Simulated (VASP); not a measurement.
# In3F2 (R-3c) in VASP: single point with PBE

Aim: the single point of In3F2 with PBE.

Program: VASP 6.6.1. These are calculated values, not measurements. Logs are shortened: lines on timing, memory, paths and dates and some standing lists are left out, and cuts for length are marked.

## Step 1: The cell of the first run

Symmetry: R-3c, No. 167, trigonal system. The conventional cell has a = 6.014 Å, b = 6.014 Å, c = 21.566 Å, α = 90.00°, β = 90.00°, γ = 120.00°. Within 3.4 Å of In (site symmetry 2) lie 4 F at 2.53 to 2.92 Å and 4 In at 3.40 Å. F (site symmetry 3) has 6 In at 2.53 to 2.92 Å and 1 F at 2.86 Å within 3.3 Å.

## Step 2: Single point, PBE

Input file INCAR:

```
ALGO = Fast ; EDIFF = 1E-7
ENCUT = 520 ; GGA = PE
ISIF = 2 ; ISMEAR = 0
LASPH = T ; LCHARG = T
LELF = T ; LREAL = F
LVHAR = T ; LWAVE = F
NBANDS = 64 ; NELM = 60
PREC = Accurate ; SIGMA = 0.1
```

Input file KPOINTS:

```
k-points
0
Gamma
  3 3 3
```

Input file POSCAR:

```
In3F2
1.0
    3.0072058841      1.7362111267      7.1886564323
   -3.0072058841      1.7362111267      7.1886564323
    0.0000000000     -3.4724222534      7.1886564322
In F
6 4
Direct
    0.0977472043      0.4022527957      0.7500000000
    0.7500000000      0.0977472043      0.4022527957
    0.4022527957      0.7500000000      0.0977472043
    0.9022527957      0.5977472043      0.2500000000
    0.2500000000      0.9022527957      0.5977472043
    0.5977472043      0.2500000000      0.9022527957
    0.8163726512      0.8163726512      0.8163726512
    0.6836273488      0.6836273488      0.6836273488
    0.1836273488      0.1836273488      0.1836273488
    0.3163726512      0.3163726512      0.3163726512
```

Potentials or basis: VASP PAW PBE potentials, release 64 (In_d, F).

On the command line:

```console
cat potpaw_PBE.64/In_d/POTCAR potpaw_PBE.64/F/POTCAR > POTCAR
mpirun -np 1 vasp_std > vasp.out
```

OUTCAR:

```text
EDIFF = 1E-7
   ENCUT = 520
   GGA = PE
   ISIF = 2
   ISMEAR = 0
   LASPH = T
   LREAL = F
   NELM = 60
   PREC = Accurate

 ion  position               nearest neighbor table
   1  0.098  0.402  0.750-   7 2.53   8 2.53   9 2.92  10 2.92   2 3.40   3 3.40   3 3.40   2 3.40
                             2 3.62   3 3.62
   2  0.750  0.098  0.402-   7 2.53   8 2.53  10 2.92   9 2.92   3 3.40   3 3.40   1 3.40   1 3.40
                             1 3.62   3 3.62
   3  0.402  0.750  0.098-   8 2.53   7 2.53   9 2.92  10 2.92   2 3.40   2 3.40   1 3.40   1 3.40
                             1 3.62   2 3.62
   4  0.902  0.598  0.250-   9 2.53  10 2.53   7 2.92   8 2.92   6 3.40   5 3.40   5 3.40   6 3.40
                             5 3.62   6 3.62
   5  0.250  0.902  0.598-   9 2.53  10 2.53   8 2.92   7 2.92   6 3.40   6 3.40   4 3.40   4 3.40
                             4 3.62   6 3.62
   6  0.598  0.250  0.902-  10 2.53   9 2.53   7 2.92   8 2.92   5 3.40   5 3.40   4 3.40   4 3.40
                             4 3.62   5 3.62
   7  0.816  0.816  0.816-   2 2.53   1 2.53   3 2.53   4 2.92   6 2.92   5 2.92
   8  0.684  0.684  0.684-   3 2.53   1 2.53   2 2.53   4 2.92   5 2.92   6 2.92
   9  0.184  0.184  0.184-   5 2.53   4 2.53   6 2.53   1 2.92   3 2.92   2 2.92
  10  0.316  0.316  0.316-   6 2.53   4 2.53   5 2.53   1 2.92   2 2.92   3 2.92

  LATTYP: Found a trigonal (rhomboedric) cell.
 ALAT       =     7.9833888548
 COS(alpha) =     0.7162200200

  Lattice vectors:

 A1 = (   3.0072058841,   1.7362111267,   7.1886564323)
 A2 = (  -3.0072058841,   1.7362111267,   7.1886564323)
 A3 = (   0.0000000000,  -3.4724222534,   7.1886564322)

Analysis of symmetry for initial positions (statically):
=====================================================================
 Subroutine PRICEL returns:
 Original cell was already a primitive cell.

 Routine SETGRP: Setting up the symmetry group for a
 trigonal (rhombohedral) supercell.

 Subroutine GETGRP returns: Found 12 space group operations
 (whereof  6 operations were pure point group operations)
 out of a pool of 12 trial point group operations.

The static configuration has the point symmetry S_6 .
 The point group associated with its full space group is D_3d.

Analysis of symmetry for dynamics (positions and initial velocities):
=====================================================================
 Subroutine PRICEL returns:
 Original cell was already a primitive cell.

 Routine SETGRP: Setting up the symmetry group for a
 trigonal (rhombohedral) supercell.

 Subroutine GETGRP returns: Found 12 space group operations
 (whereof  6 operations were pure point group operations)
 out of a pool of 12 trial point group operations.

The dynamic configuration has the point symmetry S_6 .
 The point group associated with its full space group is D_3d.

 Subroutine INISYM returns: Found 12 space group operations
 (whereof  6 operations are pure point group operations),
 and found     1 'primitive' translations

----------------------------------------------------------------------------------------

                                     Primitive cell

  volume of cell :     225.1981

  direct lattice vectors                    reciprocal lattice vectors
     3.007205884  1.736211127  7.188656432     0.166267299  0.095994470  0.046369351
    -3.007205884  1.736211127  7.188656432    -0.166267299  0.095994470  0.046369351
     0.000000000 -3.472422253  7.188656432     0.000000000 -0.191988940  0.046369351

  length of vectors
     7.983388855  7.983388855  7.983388855     0.197509164  0.197509164  0.197509164

  position of ions in fractional coordinates (direct lattice)
     0.097747204  0.402252796  0.750000000
     0.750000000  0.097747204  0.402252796
     0.402252796  0.750000000  0.097747204
     0.902252796  0.597747204  0.250000000
     0.250000000  0.902252796  0.597747204
     0.597747204  0.250000000  0.902252796
     0.816372651  0.816372651  0.816372651
     0.683627349  0.683627349  0.683627349
     0.183627349  0.183627349  0.183627349
     0.316372651  0.316372651  0.316372651

  ion indices of the primitive-cell ions
   primitive index   ion index
                 1           1
                 2           2
                 3           3
                 4           4
                 5           5
                 6           6
                 7           7
                 8           8
                 9           9
                10          10

----------------------------------------------------------------------------------------

 KPOINTS: k-points

Automatic generation of k-mesh.
 Grid dimensions read from file:
 generate k-points for:    3    3    3

 Generating k-lattice:

  Cartesian coordinates                     Fractional coordinates (reciprocal lattice)
     0.055422433  0.031998157  0.015456450     0.333333333 -0.000000000 -0.000000000
    -0.055422433  0.031998157  0.015456450    -0.000000000  0.333333333 -0.000000000
     0.000000000 -0.063996313  0.015456450     0.000000000  0.000000000  0.333333333

  Length of vectors
     0.065836388  0.065836388  0.065836388

  Shift w.r.t. Gamma in fractional coordinates (k-lattice)
     0.000000000  0.000000000  0.000000000

 Subroutine IBZKPT returns following result:
 ===========================================

 Found      6 irreducible k-points:

 Following reciprocal coordinates:
            Coordinates               Weight
  0.000000  0.000000  0.000000      1.000000
  0.333333 -0.000000 -0.000000      6.000000
  0.333333  0.333333 -0.000000      6.000000
 -0.333333  0.333333  0.000000      6.000000
  0.333333  0.333333  0.333333      2.000000
 -0.333333  0.333333  0.333333      6.000000
   k-points           NKPTS =      6   k-points in BZ     NKDIM =      6   number of bands    NBANDS=     64
   number of dos      NEDOS =    301   number of ions     NIONS =     10
   total plane-waves  NPLWV = 216000
   dimension x,y,z NGX =    60 NGY =   60 NGZ =   60
   dimension x,y,z NGXF=   120 NGYF=  120 NGZF=  120
   ions per type =               6   4
   NGX,Y,Z   is equivalent  to a cutoff of  12.49, 12.49, 12.49 a.u.
   NGXF,Y,Z  is equivalent  to a cutoff of  24.99, 24.99, 24.99 a.u.
 SYSTEM =  unknown system
   PREC   = accura    normal or accurate (medium, high low for compatibility)
   ISTART =      0    job   : 0-new  1-cont  2-samecut
   ICHARG =      2    charge: 1-file 2-atom 10-const
   ISPIN  =      1    spin polarized calculation?
   LNONCOLLINEAR =      F non collinear calculations
   LSORBIT =      F    spin-orbit coupling
   LASPH  =      T    aspherical Exc in radial PAW
   ENCUT  =  520.0 eV  38.22 Ry    6.18 a.u.  14.84 14.84 14.84*2*pi/ulx,y,z
   NELM   =     60;   NELMIN=  2; NELMDL= -5     # of ELM steps
   EDIFF  = 0.1E-06   stopping-criterion for ELM
   LREAL  =      F    real-space projection
   EDIFFG = 0.1E-05   stopping-criterion for IOM
   NSW    =      0    number of steps for IOM
   IBRION =     -1    ionic relax: 0-MD 1-quasi-New 2-CG
   NFREE  =      0    steps in history (QN), initial steepest desc. (CG)
   ISIF   =      2    stress and relaxation
   ISYM   =      2    0-nonsym 1-usesym 2-fastsym
   POTIM  = 0.5000    time-step for ionic-motion
   TEBEG  =    0.0;   TEEND  =   0.0 temperature during run
   PSTRESS=    0.0 pullay stress
   NELECT =     106.0000    total number of electrons
   NUPDOWN=      -1.0000    fix difference up-down
   EMIN   =  10.00;   EMAX   =-10.00  energy-range for DOS
   EFERMI =   0.00;   METHOD = LEGACY
   ISMEAR =     0;   SIGMA  =   0.10  broadening in eV -4-tet -1-fermi 0-gaus
   EFERMI_NEDOS =   21; number of points for ismear=-14 and -15
   IALGO  =     68    algorithm
   IMIX   =      4    mixing-type and parameters
     AMIX     =   0.40;   BMIX     =  1.00
     AMIX_MAG =   1.60;   BMIX_MAG =  1.00
  volume/ion in A,a.u.               =      22.52       151.97
  Fermi-wavevector in a.u.,A,eV,Ry     =   1.273470  2.406508 22.064904  1.621725
  Thomas-Fermi vector in A             =   2.406291
   LORBIT       =      0    0 simple, 1 ext, 2 COOP (PROOUT), +10 PAW based schemes
   GGA     = PE    functional components
   LHFCALC =     F    Hartree Fock is set to
   AEXX    =    0.0000 exact exchange contribution
   IVDW    =     0    specifies the selected vdW correction
   LEPSILON=     F    determine dielectric tensor
   LRPA    =     F    only Hartree local field effects (RPA)
 non-spin polarized calculation
 RMM-DIIS sequential band-by-band and
 Gauss-broadening in eV      SIGMA  =   0.10
  energy-cutoff  :      520.00
  volume of cell :      225.20
 maximum number of plane-waves:      6087
   NGX = 29   NGY = 29   NGZ = 29

 number of electron     105.9999999 magnetization

 Free energy of the ion-electron system (eV)
  ---------------------------------------------------
  ext. energy  EPLUGINS =         0.00000000
  ---------------------------------------------------
  free energy    TOTEN  =       -34.58075015 eV

  energy without entropy =      -34.57705764  energy(sigma->0) =      -34.57890389

 E-fermi :   5.1644     XC(G=0):  -9.3880

 val. band max:        5.0258080781   @ k =   0.3333  -0.0000  -0.0000
 cond. band min:       5.3034306105   @ k =  -0.3333   0.3333   0.3333
 fundamental gap:      0.2776225323
 Fermi energy:         5.1643804443

 k-point     1 :       0.0000    0.0000    0.0000
  band No.  band energies     occupation
      1     -18.4714      2.00000
      2     -18.4039      2.00000
      3     -18.3257      2.00000
      4     -18.2790      2.00000
      5      -9.5715      2.00000
      6      -9.5505      2.00000
[... 56 lines left out ...]
     63       8.8523      0.00000
     64      10.2167      0.00000

 k-point     2 :       0.3333   -0.0000   -0.0000
  band No.  band energies     occupation
      1     -18.4540      2.00000
      2     -18.4202      2.00000
      3     -18.3142      2.00000
      4     -18.2910      2.00000
      5      -9.5642      2.00000
      6      -9.5618      2.00000
[... 324 lines left out ...]
     63       9.3426      0.00000
     64      10.2587      0.00000

------------------------ aborting loop because EDIFF is reached ----------------------------------------

  FORCE on cell =-STRESS in cart. coord.  units (eV):
  Direction    XX          YY          ZZ          XY          YZ          ZX
  --------------------------------------------------------------------------------------
  -------------------------------------------------------------------------------------
  Total        0.1197056      0.1197056      0.3163623      0.0000000      0.0000000      0.0000000
  in kB        0.8516486      0.8516486      2.2507675      0.0000000      0.0000000      0.0000000
  external PRESSURE =       1.3180216 kB  Pullay stress =       0.0000000 kB

 VOLUME and BASIS-vectors are now :
 -----------------------------------------------------------------------------
  energy-cutoff  :      520.00
  volume of cell :      225.20
      direct lattice vectors                 reciprocal lattice vectors
     3.007205884  1.736211127  7.188656432     0.166267299  0.095994470  0.046369351
    -3.007205884  1.736211127  7.188656432    -0.166267299  0.095994470  0.046369351
     0.000000000 -3.472422253  7.188656432     0.000000000 -0.191988940  0.046369351

 POSITION                                       TOTAL-FORCE (eV/Angst)
 -----------------------------------------------------------------------------------
     -0.91571     -1.73621      8.98582         0.022942     -0.000000     -0.000000
      1.96146      0.07508      8.98582        -0.011471      0.019868      0.000000
     -1.04575      1.66113      8.98582        -0.011471     -0.019868     -0.000000
      0.91571      1.73621     12.58015        -0.022942      0.000000     -0.000000
     -1.96146     -0.07508     12.58015         0.011471     -0.019868     -0.000000
      1.04575     -1.66113     12.58015         0.011471      0.019868      0.000000
      0.00000      0.00000     17.60587         0.000000      0.000000      0.038964
      0.00000      0.00000     14.74309         0.000000      0.000000     -0.038964
      0.00000      0.00000      3.96010         0.000000     -0.000000     -0.038964
      0.00000      0.00000      6.82288         0.000000      0.000000      0.038964
 -----------------------------------------------------------------------------------
    total drift:                                0.000000     -0.000000      0.000000

  FREE ENERGIE OF THE ION-ELECTRON SYSTEM (eV)
  ---------------------------------------------------
  free  energy   TOTEN  =       -34.5807501521 eV

  energy  without entropy=      -34.5770576359  energy(sigma->0) =      -34.57890389
```

Wall time 13 min (1 thread of Oxide Virtual Turin-like, shared host); peak memory 0.47 GiB.

Results:

```yaml
Free_energy: -34.5808 eV
Pressure: 0.1 GPa
Largest_force: 0.039 eV/Å
Band_gap_on_the_k_mesh: zero (bands 53 and 54 overlap by 1.04 eV)
```

Forces in eV/Å, atoms in the order of the input:
```
In   0.023  0.000  0.000
In  -0.011  0.020  0.000
In  -0.011 -0.020  0.000
In  -0.023  0.000  0.000
In   0.011 -0.020  0.000
In   0.011  0.020  0.000
F    0.000  0.000  0.039
F    0.000  0.000 -0.039
F    0.000  0.000 -0.039
F    0.000  0.000  0.039
```

Caveat: the k points lie up to 0.41 Å⁻¹ apart, too coarse for converged energies and pressures of a metal; spin-orbit coupling is left out, which moves the levels of the heavy elements.

The gap in the log of VASP goes by the Fermi energy; the results here count the filled bands.